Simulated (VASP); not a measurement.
Write the native input for VASP 6.6.1 that does the following.

| Item | Value |
| --- | --- |
| Task | single point |
| Functional | PBE |
| Potentials or basis | VASP PAW PBE potentials, release 64 (Si) |
| Cutoff | 520 eV |
| k mesh | 6 × 6 × 2 |
| Occupations | gaussian, width 0.2 eV |
| Spin | no spin polarisation |
| Dipole correction | no |
| Further INCAR settings | ALGO = Normal; EDIFF = 1e-06; NBANDS = 26 |

The structure of Si lies in POSCAR:

```
Si
1.0
    3.8758020424      0.5045142855      0.1256204389
   -1.5039853314      3.6076575590      0.1248212200
    0.3051419911      0.5309524717      9.5463540563
Si
8
Direct
   -0.1908752015      0.1908414689      0.2500048564
    0.1909817797     -0.1907216290      0.7500036549
    0.3087258529      0.6904632547      0.5000085550
    0.6911644508      0.3094190700     -0.0000043954
    0.6904759263      0.3087230578      0.4999971050
    0.3094304660      0.6911787765      0.9999957430
    0.1908625097      0.8090806864      0.2499957311
    0.8092342163      0.1910153148      0.7499987497
```

One way to write it, as run:

INCAR

```
SYSTEM = Si
PREC = Accurate
ENCUT = 520
EDIFF = 1E-6
ISMEAR = 0
SIGMA = 0.2
LREAL = .False.
LASPH = .True.
NELM = 80
ALGO = Normal
ISIF = 2
LWAVE = .False.
LCHARG = .True.
GGA = PE
LELF = .True.
LVHAR = .True.
NBANDS = 26
```

KPOINTS

```
Automatic mesh
0
Gamma
  6 6 2
  0 0 0
```

Potentials or basis: VASP PAW PBE potentials, release 64 (Si).

Launch:

```sh
$ cat potpaw_PBE.64/Si/POTCAR > POTCAR
$ mpirun -np 1 vasp_std > vasp.out
```

Results of the run:

- Pressure: -0.1 GPa
- Largest force: 0.008 eV/Å
- Band gap on the k mesh: zero (bands 16 and 17 overlap by 3.05 eV)

Run time: 65 s on 1 thread of AMD EPYC 9R45 96-Core Processor (Zen 5), on a shared host, peak memory 0.25 GiB.
